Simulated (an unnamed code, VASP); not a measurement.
**One calculation of KBr, two programs**

```
K Br
1.0
     0.00000    3.29250    3.29250
     3.29250    0.00000    3.29250
     3.29250    3.29250    0.00000
K Br
1 1
Direct
  0.95444 0.00000 0.00000
  0.50000 0.50000 0.50000
```

Alike in both runs: task single point; functional PBE; k mesh 6 × 6 × 6; occupations gaussian, width 0.05 eV; no spin polarisation.

|  | VASP | unnamed code |
| --- | --- | --- |
| version | VASP 6.6.1 | unnamed code |
| potentials or method | VASP PAW PBE potentials, release 64 (K_sv, Br) | scalar-relativistic, plane waves, PAW |
| plane-wave cutoff (eV) | 520 | 420 |
| valence electrons in the cell | 16 | 16 |

The unnamed code gave:

```
gap on the k mesh at the Fermi level (eV)                     : 4.47
least direct gap on the mesh (eV)                             : 4.47
pressure (GPa)                                                : 1.1
traceless stress, the component that is largest in VASP (GPa) : -0.32
rms of the force components (eV/Å)                            : 0.160
```

**Question.** Which values does VASP return?

**Answer.** gap on the k mesh at the Fermi level (eV): 4.46; least direct gap on the mesh (eV): 4.46; pressure (GPa): 1.1; traceless stress, the component that is largest in VASP (GPa): -0.33; rms of the force components (eV/Å): 0.162.

Atom by atom the forces differ by 0.002 eV/Å (rms over components). With one functional, cell and mesh, what is left measures potentials, basis and numerics.

Time and hardware:

|  | VASP | unnamed code |
| --- | --- | --- |
| wall time | not given | 4.6 s |
| run on | 1 core | 1 thread |
| processor | Intel Xeon Platinum 8375C (Ice Lake) | not recorded |
| launch command | `mpirun -np 1 vasp_std > vasp.out` | `dft run input.yaml --threads 1 --pin off --max-ram 1228MiB --backend cpu --events-out ev --progress --plain --runs-dir out` |

Each time is that of a single run on a host shared with other jobs, which can slow it. A time includes anything else that the run computed. The unnamed code was a development build. These times show the scale of the cost.
